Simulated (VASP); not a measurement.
SiO2, 30 atoms in the cell. Symmetry: I4_1/amd, No. 141, tetragonal system. The conventional cell has a = 13.810 Å, b = 13.810 Å, c = 6.434 Å, α = 90.00°, β = 90.00°, γ = 90.00°. Within 2.1 Å of Si (site symmetry m) lie 4 O at 1.59 to 1.62 Å. Within 2.1 Å of Si (site symmetry -4m2) lie 4 O at 1.61 Å. O (site symmetry 2/m) has 2 Si at 1.59 Å within 2.1 Å. O (site symmetry 2) has 2 Si at 1.62 Å within 2.2 Å. O (site symmetry m) has 2 Si at 1.61 Å within 2.1 Å. 

- Program: VASP 6.6.1
- Task: electric field gradients
- Functional: r2SCAN
- Potentials or basis: VASP PAW PBE potentials, release 64 (Si, O)
- Cutoff: 520 eV
- k mesh: 4 × 4 × 4
- Occupations: fermi-dirac, width 0.02 eV
- Spin: no spin polarisation
- Dipole correction: no
- Further INCAR settings: LREAL = Auto; ALGO = Normal; EDIFF = 1e-08; NBANDS = 101

Potentials or basis: VASP PAW PBE potentials, release 64 (Si, O).

Command:

```bash
$ cat potpaw_PBE.64/Si/POTCAR potpaw_PBE.64/O/POTCAR > POTCAR
$ cp INCAR.step1 INCAR
$ mpirun -np 1 vasp_std > vasp.out
$ cp INCAR.step2 INCAR
$ mpirun -np 1 vasp_std > vasp.out
```

Hardware: 1 × NVIDIA H100 80GB with 1 thread of AMD EPYC 7R13 Processor (Zen 3), on a shared host.

Task: Estimate the wall time of this run.

Result: It took 9.3 min on 1 × NVIDIA H100 80GB with 1 thread of AMD EPYC 7R13 Processor (Zen 3), with other jobs on the host, peak memory 2.1 GiB. Counts: k points 13.
